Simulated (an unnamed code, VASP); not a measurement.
## Cs: VASP beside the unnamed code

INCAR

```
SYSTEM = Cs
ALGO     = Normal         ! electronic algorithm
EDIFF    = 1E-7           ! SCF threshold, eV
ENCUT    = 520            ! plane-wave cutoff, eV
GGA      = PE             ! functional
ISIF     = 2              ! what is computed and relaxed
ISMEAR   = -1             ! smearing method
LASPH    = .TRUE.         ! aspherical terms in the spheres
LCHARG   = .FALSE.        ! write CHGCAR
LREAL    = .FALSE.        ! projectors in reciprocal space
LWAVE    = .FALSE.        ! write WAVECAR
NBANDS   = 16             ! bands
NELM     = 100            ! most SCF steps
PREC     = Accurate       ! precision mode
SIGMA    = 0.05           ! smearing width, eV
```

The input KPOINTS:

```
k-points
0
G
  11 11 11
  0 0 0
```

File POSCAR:

```
Cs
1.0
    0.0000000000      5.6952488109      5.6952488109
    5.6952488109      0.0000000000      5.6952488109
    5.6952488109      5.6952488109      0.0000000000
Cs
2
Direct
    0.0000000000      0.0000000000      0.0000000000
    0.2500000000      0.2500000000      0.2500000000
```

Input for the unnamed code:

```yaml
crystal:
  lattice:
    - [0.0, 5.6952488109, 5.6952488109]
    - [5.6952488109, 0.0, 5.6952488109]
    - [5.6952488109, 5.6952488109, 0.0]
  atoms:
    - { symbol: Cs, position: [0.0, 0.0, 0.0] }
    - { symbol: Cs, position: [0.25, 0.25, 0.25] }
kpoints:
  mp_grid: { grid: [11, 11, 11] }
scf:
  occupations: { method: fermi_dirac, width: 0.05 }
hamiltonian:
  xc: pbe
  pseudopotentials: { kind: all_electron, lapw: { basis_error: 0.00025 } }
output:
  forces: true
  stress: true
  eigenvalues: true
```

Change from the starting cell: volume scaled by 0.98.

Alike in both runs: task single point; functional PBE; k mesh 11 × 11 × 11; occupations fermi-dirac, width 0.05 eV; no spin polarisation.

|  | VASP | unnamed code |
| --- | --- | --- |
| version | VASP 6.6.1 | unnamed code |
| potentials or method | VASP PAW PBE potentials, release 64 (Cs_sv), cutoff 520 eV | all-electron LAPW, scalar-relativistic |

```csv
,VASP,unnamed code,unnamed code less VASP
pressure (GPa),0.0,0.0,0.00
```

The unnamed code ran all-electron here, and VASP with PAW potentials.

Spin-orbit coupling is off throughout.

Run times:

- unnamed code: 14 s of wall time on 1 thread of an Intel Xeon Platinum 8259CL (Skylake/Cascade Lake), started by `dft run input.yaml --threads 1 --pin off --max-ram 2048MiB --backend cpu --events-out ev --progress --plain --runs-dir out`.

Each time is that of a single run on a host shared with other jobs, which can slow it. A time includes anything else that the run computed. The unnamed code was a development build. These times show the scale of the cost.
